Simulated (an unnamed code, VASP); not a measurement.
## One calculation of CaNb, two programs

```xyz
2
Lattice="3.6852 0.0000 0.0000 0.0000 3.6852 0.0000 0.0000 0.0000 3.6852" Properties=species:S:1:pos:R:3 pbc="T T T"
Ca    0.0000    0.0000    0.0000
Nb    1.8426    1.8426    1.8426
```

Alike in both runs: functional PBE; k mesh 6 × 6 × 6; occupations gaussian, width 0.1 eV; no spin polarisation.

The unnamed code relaxed the structure, and its values are those at the end. VASP's run is a single point on that final structure, the one shown.

```csv
,VASP,unnamed code
version,VASP 6.6.1,unnamed code
potentials or method,"VASP PAW PBE potentials, release 64 (Ca_sv, Nb_sv)","scalar-relativistic, plane waves, PAW"
plane-wave cutoff (eV),520,420
valence electrons in the cell,23,23
```

```csv
,VASP,unnamed code,unnamed code less VASP
gap on the k mesh at the Fermi level (eV),none,none,-
pressure (GPa),-0.1,-0.1,-0.02
```

A gap of «none» marks a metal or a gap that the smearing closes.

Cost of the runs:

|  | unnamed code | VASP |
| --- | --- | --- |
| wall time | 3.9 s | not given |
| run on | 1 thread | 1 core |
| processor | Intel Xeon Platinum 8375C (Ice Lake) | Intel Xeon 6975P-C (Granite Rapids) |
| launch command | `dft run input.yaml --threads 1 --pin off --max-ram 2560MiB --backend cpu --events-out ev --progress --plain --runs-dir out` | `mpirun -np 1 vasp_std > vasp.out` |

Each run was timed once on a shared host, so it is rough. The unnamed code's time covers its whole relaxation, of 4 steps. The unnamed code was a development build.
